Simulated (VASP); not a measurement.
# Na2S in VASP: notebook

The runs below take Na2S through single point, with PBE, PBEsol.

Everything below comes from runs of VASP 6.6.1. Logs are shortened: lines on timing, memory, paths and dates and some standing lists are left out, and cuts for length are marked.

## Step 1: The cell of the first run

Symmetry: Fm-3m, No. 225, cubic system. Conventional cell: a = 6.413 Å, b = 6.413 Å, c = 6.413 Å, α = 90.00°, β = 90.00°, γ = 90.00°. S (site symmetry m-3m) has 8 Na at 2.78 Å within 3.7 Å. Na (site symmetry -43m) has 4 S at 2.78 Å and 6 Na at 3.21 Å within 3.7 Å.

## Step 2: Single point, PBE (volume scaled by 0.94)

Input file INCAR:

```
ALGO = Normal
EDIFF = 1E-6
ENCUT = 500
GGA = PE
GGA_COMPAT = False
ISIF = 2
ISMEAR = -1
LASPH = True
LCHARG = True
LELF = True
LREAL = False
LVHAR = True
LWAVE = False
NBANDS = 17
NELM = 120
PREC = Accurate
SIGMA = 0.05
```

Input file KPOINTS:

```
k-points
0
Gamma
  7 7 7
```

Input file POSCAR:

```
Na2S
1.0
    0.0000000000      3.2066751269      3.2066751269
    3.2066751269      0.0000000000      3.2066751269
    3.2066751269      3.2066751269      0.0000000000
S Na
1 2
Direct
    0.0000000000      0.0000000000      0.0000000000
    0.7500000000      0.7500000000      0.7500000000
    0.2500000000      0.2500000000      0.2500000000
```

Potentials or basis: VASP PAW PBE potentials, release 64 (S, Na_pv).

Launch:

```
> cat potpaw_PBE.64/S/POTCAR potpaw_PBE.64/Na_pv/POTCAR > POTCAR
> mpirun -np 1 vasp_std > vasp.out
```

OUTCAR:

```text
EDIFF = 1E-6
   ENCUT = 500
   GGA = PE
   ISIF = 2
   ISMEAR = -1
   LASPH = True
   LREAL = False
   NELM = 120
   PREC = Accurate

 ion  position               nearest neighbor table
   1  0.000  0.000  0.000-   2 2.78   2 2.78   2 2.78   2 2.78   3 2.78   3 2.78   3 2.78   3 2.78

   2  0.750  0.750  0.750-   1 2.78   1 2.78   1 2.78   1 2.78
   3  0.250  0.250  0.250-   1 2.78   1 2.78   1 2.78   1 2.78

  LATTYP: Found a face centered cubic cell.
 ALAT       =     6.4133502538

  Lattice vectors:

 A1 = (   0.0000000000,   3.2066751269,   3.2066751269)
 A2 = (   3.2066751269,   0.0000000000,   3.2066751269)
 A3 = (   3.2066751269,   3.2066751269,   0.0000000000)

Analysis of symmetry for initial positions (statically):
=====================================================================
 Subroutine PRICEL returns:
 Original cell was already a primitive cell.

 Routine SETGRP: Setting up the symmetry group for a
 face centered cubic supercell.

 Subroutine GETGRP returns: Found 48 space group operations
 (whereof 48 operations were pure point group operations)
 out of a pool of 48 trial point group operations.

The static configuration has the point symmetry O_h .

Analysis of symmetry for dynamics (positions and initial velocities):
=====================================================================
 Subroutine PRICEL returns:
 Original cell was already a primitive cell.

 Routine SETGRP: Setting up the symmetry group for a
 face centered cubic supercell.

 Subroutine GETGRP returns: Found 48 space group operations
 (whereof 48 operations were pure point group operations)
 out of a pool of 48 trial point group operations.

The dynamic configuration has the point symmetry O_h .

 Subroutine INISYM returns: Found 48 space group operations
 (whereof 48 operations are pure point group operations),
 and found     1 'primitive' translations

----------------------------------------------------------------------------------------

                                     Primitive cell

  volume of cell :      65.9470

  direct lattice vectors                    reciprocal lattice vectors
     0.000000000  3.206675127  3.206675127    -0.155924745  0.155924745  0.155924745
     3.206675127  0.000000000  3.206675127     0.155924745 -0.155924745  0.155924745
     3.206675127  3.206675127  0.000000000     0.155924745  0.155924745 -0.155924745

  length of vectors
     4.534923455  4.534923455  4.534923455     0.270069580  0.270069580  0.270069580

  position of ions in fractional coordinates (direct lattice)
     0.000000000  0.000000000  0.000000000
     0.750000000  0.750000000  0.750000000
     0.250000000  0.250000000  0.250000000

  ion indices of the primitive-cell ions
   primitive index   ion index
                 1           1
                 2           2
                 3           3

----------------------------------------------------------------------------------------

 KPOINTS: k-points

Automatic generation of k-mesh.
 Grid dimensions read from file:
 generate k-points for:    7    7    7

 Generating k-lattice:

  Cartesian coordinates                     Fractional coordinates (reciprocal lattice)
    -0.022274964  0.022274964  0.022274964     0.142857143  0.000000000  0.000000000
     0.022274964 -0.022274964  0.022274964     0.000000000  0.142857143  0.000000000
     0.022274964  0.022274964 -0.022274964     0.000000000  0.000000000  0.142857143

  Length of vectors
     0.038581369  0.038581369  0.038581369

  Shift w.r.t. Gamma in fractional coordinates (k-lattice)
     0.000000000  0.000000000  0.000000000

 Subroutine IBZKPT returns following result:
 ===========================================

 Found     20 irreducible k-points:

 Following reciprocal coordinates:
            Coordinates               Weight
  0.000000  0.000000  0.000000      1.000000
  0.142857  0.000000  0.000000      8.000000
  0.285714  0.000000  0.000000      8.000000
  0.428571  0.000000  0.000000      8.000000
  0.142857  0.142857  0.000000      6.000000
  0.285714  0.142857  0.000000     24.000000
[... 12 lines left out ...]
 -0.428571  0.428571  0.142857     24.000000
 -0.285714  0.428571  0.142857     24.000000
   k-points           NKPTS =     20   k-points in BZ     NKDIM =     20   number of bands    NBANDS=     17
   number of dos      NEDOS =    301   number of ions     NIONS =      3
   total plane-waves  NPLWV =  46656
   dimension x,y,z NGX =    36 NGY =   36 NGZ =   36
   dimension x,y,z NGXF=    72 NGYF=   72 NGZF=   72
   ions per type =               1   2
   NGX,Y,Z   is equivalent  to a cutoff of  13.20, 13.20, 13.20 a.u.
   NGXF,Y,Z  is equivalent  to a cutoff of  26.39, 26.39, 26.39 a.u.
 SYSTEM =  unknown system
   PREC   = accura    normal or accurate (medium, high low for compatibility)
   ISTART =      0    job   : 0-new  1-cont  2-samecut
   ICHARG =      2    charge: 1-file 2-atom 10-const
   ISPIN  =      1    spin polarized calculation?
   LNONCOLLINEAR =      F non collinear calculations
   LSORBIT =      F    spin-orbit coupling
   LASPH  =      T    aspherical Exc in radial PAW
   ENCUT  =  500.0 eV  36.75 Ry    6.06 a.u.   8.27  8.27  8.27*2*pi/ulx,y,z
   NELM   =    120;   NELMIN=  2; NELMDL= -5     # of ELM steps
   EDIFF  = 0.1E-05   stopping-criterion for ELM
   LREAL  =      F    real-space projection
   EDIFFG = 0.1E-04   stopping-criterion for IOM
   NSW    =      0    number of steps for IOM
   IBRION =     -1    ionic relax: 0-MD 1-quasi-New 2-CG
   NFREE  =      0    steps in history (QN), initial steepest desc. (CG)
   ISIF   =      2    stress and relaxation
   ISYM   =      2    0-nonsym 1-usesym 2-fastsym
   POTIM  = 0.5000    time-step for ionic-motion
   TEBEG  =    0.0;   TEEND  =   0.0 temperature during run
   PSTRESS=    0.0 pullay stress
   NELECT =      20.0000    total number of electrons
   NUPDOWN=      -1.0000    fix difference up-down
   EMIN   =  10.00;   EMAX   =-10.00  energy-range for DOS
   EFERMI =   0.00;   METHOD = LEGACY
   ISMEAR =    -1;   SIGMA  =   0.05  broadening in eV -4-tet -1-fermi 0-gaus
   EFERMI_NEDOS =   21; number of points for ismear=-14 and -15
   IALGO  =     38    algorithm
   IMIX   =      4    mixing-type and parameters
     AMIX     =   0.40;   BMIX     =  1.00
     AMIX_MAG =   1.60;   BMIX_MAG =  1.00
  volume/ion in A,a.u.               =      21.98       148.34
  Fermi-wavevector in a.u.,A,eV,Ry     =   1.099900  2.078510 16.460056  1.209780
  Thomas-Fermi vector in A             =   2.236302
   LORBIT       =      0    0 simple, 1 ext, 2 COOP (PROOUT), +10 PAW based schemes
   GGA     = PE    functional components
   LHFCALC =     F    Hartree Fock is set to
   AEXX    =    0.0000 exact exchange contribution
   IVDW    =     0    specifies the selected vdW correction
   LEPSILON=     F    determine dielectric tensor
   LRPA    =     F    only Hartree local field effects (RPA)
 non-spin polarized calculation
  energy-cutoff  :      500.00
  volume of cell :       65.95
 maximum number of plane-waves:      1691
 NGX is ok and might be reduce to    36
   NGX = 17   NGY = 17   NGZ = 17

 number of electron      19.9999998 magnetization

 Free energy of the ion-electron system (eV)
  ---------------------------------------------------
  ext. energy  EPLUGINS =         0.00000000
  ---------------------------------------------------
  free energy    TOTEN  =        -9.94111551 eV

  energy without entropy =       -9.94111551  energy(sigma->0) =       -9.94111551

 E-fermi :   1.5210     XC(G=0):  -8.0466

 val. band max:        0.4493735989   @ k =   0.0000   0.0000   0.0000
 cond. band min:       3.1353535085   @ k =   0.0000   0.0000   0.0000
 fundamental gap:      2.6859799095
 Fermi energy:         1.5210196561

 k-point     1 :       0.0000    0.0000    0.0000
  band No.  band energies     occupation
      1     -21.6716      2.00000
      2     -21.6716      2.00000
      3     -21.6716      2.00000
      4     -21.6070      2.00000
      5     -21.6070      2.00000
      6     -21.6070      2.00000
[... 9 lines left out ...]
     16       9.9421      0.00000
     17      12.0015      0.00000

 k-point     2 :       0.1429    0.0000    0.0000
  band No.  band energies     occupation
      1     -21.6697      2.00000
      2     -21.6686      2.00000
      3     -21.6686      2.00000
      4     -21.6120      2.00000
      5     -21.6104      2.00000
      6     -21.6104      2.00000
[... 9 lines left out ...]
     16       9.5327      0.00000
     17      11.4633      0.00000

 k-point     3 :       0.2857    0.0000    0.0000
  band No.  band energies     occupation
      1     -21.6639      2.00000
      2     -21.6602      2.00000
      3     -21.6602      2.00000
      4     -21.6248      2.00000
      5     -21.6198      2.00000
      6     -21.6198      2.00000
[... 9 lines left out ...]
     16      10.0407      0.00000
     17      11.0924      0.00000

 k-point     4 :       0.4286    0.0000    0.0000
  band No.  band energies     occupation
      1     -21.6547      2.00000
      2     -21.6477      2.00000
      3     -21.6477      2.00000
      4     -21.6396      2.00000
      5     -21.6331      2.00000
      6     -21.6331      2.00000
[... 9 lines left out ...]
     16      11.4451      0.00000
     17      11.7557      0.00000
[... 263 lines left out ...]
      1     -21.6869      2.00000
      2     -21.6781      2.00000
      3     -21.6503      2.00000
      4     -21.6341      2.00000
      5     -21.6095      2.00000
      6     -21.6008      2.00000
[... 9 lines left out ...]
     16      11.4721      0.00000
     17      12.8329      0.00000

 k-point    19 :      -0.4286    0.4286    0.1429
  band No.  band energies     occupation
      1     -21.6974      2.00000
      2     -21.6877      2.00000
      3     -21.6686      2.00000
      4     -21.6152      2.00000
      5     -21.5971      2.00000
      6     -21.5956      2.00000
[... 9 lines left out ...]
     16      11.8569      0.00000
     17      13.1934      0.00000

 k-point    20 :      -0.2857    0.4286    0.1429
  band No.  band energies     occupation
      1     -21.6978      2.00000
      2     -21.6875      2.00000
      3     -21.6525      2.00000
      4     -21.6318      2.00000
      5     -21.5992      2.00000
      6     -21.5936      2.00000
[... 9 lines left out ...]
     16      11.2620      0.00000
     17      13.3557      0.00000

------------------------ aborting loop because EDIFF is reached ----------------------------------------

  FORCE on cell =-STRESS in cart. coord.  units (eV):
  Direction    XX          YY          ZZ          XY          YZ          ZX
  --------------------------------------------------------------------------------------
  -------------------------------------------------------------------------------------
  Total        0.9707698      0.9707698      0.9707698      0.0000000      0.0000000     -0.0000000
  in kB       23.5847861     23.5847861     23.5847861      0.0000000      0.0000000     -0.0000000
  external PRESSURE =      23.5847861 kB  Pullay stress =       0.0000000 kB

 VOLUME and BASIS-vectors are now :
 -----------------------------------------------------------------------------
  energy-cutoff  :      500.00
  volume of cell :       65.95
      direct lattice vectors                 reciprocal lattice vectors
     0.000000000  3.206675127  3.206675127    -0.155924745  0.155924745  0.155924745
     3.206675127  0.000000000  3.206675127     0.155924745 -0.155924745  0.155924745
     3.206675127  3.206675127  0.000000000     0.155924745  0.155924745 -0.155924745

 POSITION                                       TOTAL-FORCE (eV/Angst)
 -----------------------------------------------------------------------------------
      0.00000      0.00000      0.00000        -0.000000     -0.000000     -0.000000
      4.81001      4.81001      4.81001         0.000000     -0.000000     -0.000000
      1.60334      1.60334      1.60334         0.000000      0.000000      0.000000
 -----------------------------------------------------------------------------------
    total drift:                                0.000000      0.000000      0.000000

  FREE ENERGIE OF THE ION-ELECTRON SYSTEM (eV)
  ---------------------------------------------------
  free  energy   TOTEN  =        -9.9411155113 eV

  energy  without entropy=       -9.9411155112  energy(sigma->0) =       -9.94111551
```

Run time: 23 s. Hardware: 1 thread of Intel Xeon 6975P-C, shared host; peak memory 0.19 GiB.

Results:

```yaml
Free_energy: -9.9411 eV
Pressure: 2.4 GPa
Band_gap_on_the_k_mesh: 2.69 eV, direct
```

Levels at points of the mesh, in eV from the valence-band top:
```csv
k point,band 7,band 8,band 9,band 10,band 11,band 12,band 13,band 14
"(0.00, 0.00, 0.00)",-10.23,0.00,0.00,0.00,2.69,7.95,7.95,7.95
```

(Part 1 of 2 ends here.)
